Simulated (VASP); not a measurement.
Here is a VASP 6.6.1 calculation.

The input INCAR:

```
PREC     = Accurate       # precision mode
ENCUT    = 520            # plane-wave cutoff, eV
EDIFF    = 1E-7           # SCF threshold, eV
ISMEAR   = -1             # smearing method
SIGMA    = 0.1            # smearing width, eV
LREAL    = F              # projectors in reciprocal space
LASPH    = T              # aspherical terms in the spheres
NELM     = 60             # most SCF steps
ALGO     = Normal         # electronic algorithm
ISIF     = 2              # what is computed and relaxed
LWAVE    = F              # write WAVECAR
LCHARG   = F              # write CHGCAR
GGA      = PS             # functional
NBANDS   = 9              # bands
```

KPOINTS

```
regular mesh
0
Gamma
  24 24 14
```

File POSCAR:

```
Be
1.0
    2.2443334856      0.0000000000      0.0000000000
   -1.1221667428      1.9436498131      0.0000000000
    0.0000000000      0.0000000000      3.5372198710
Be
2
Direct
    0.3333333333      0.6666666667      0.2500000000
    0.6666666667      0.3333333333      0.7500000000
```

Potentials or basis: VASP PAW PBE potentials, release 64 (Be).

Run with:

```sh
$ cat potpaw_PBE.64/Be/POTCAR > POTCAR
$ mpirun -np 1 vasp_std > vasp.out
```

(1) Estimate the pressure.

(2) What does it give for the band gap on the k mesh?

## Answers

(1) 2.4 GPa.

(2) zero (bands 2 and 3 overlap by 2.08 eV).

Caveat: the PAW data sets were made with another functional, which shifts forces and pressure a little.

Cost: the PBEsol single point behind this (2 atoms in its input) took 27 s on one MPI rank of Intel Xeon 6975P-C (Granite Rapids). The host was shared, so the time is rough.
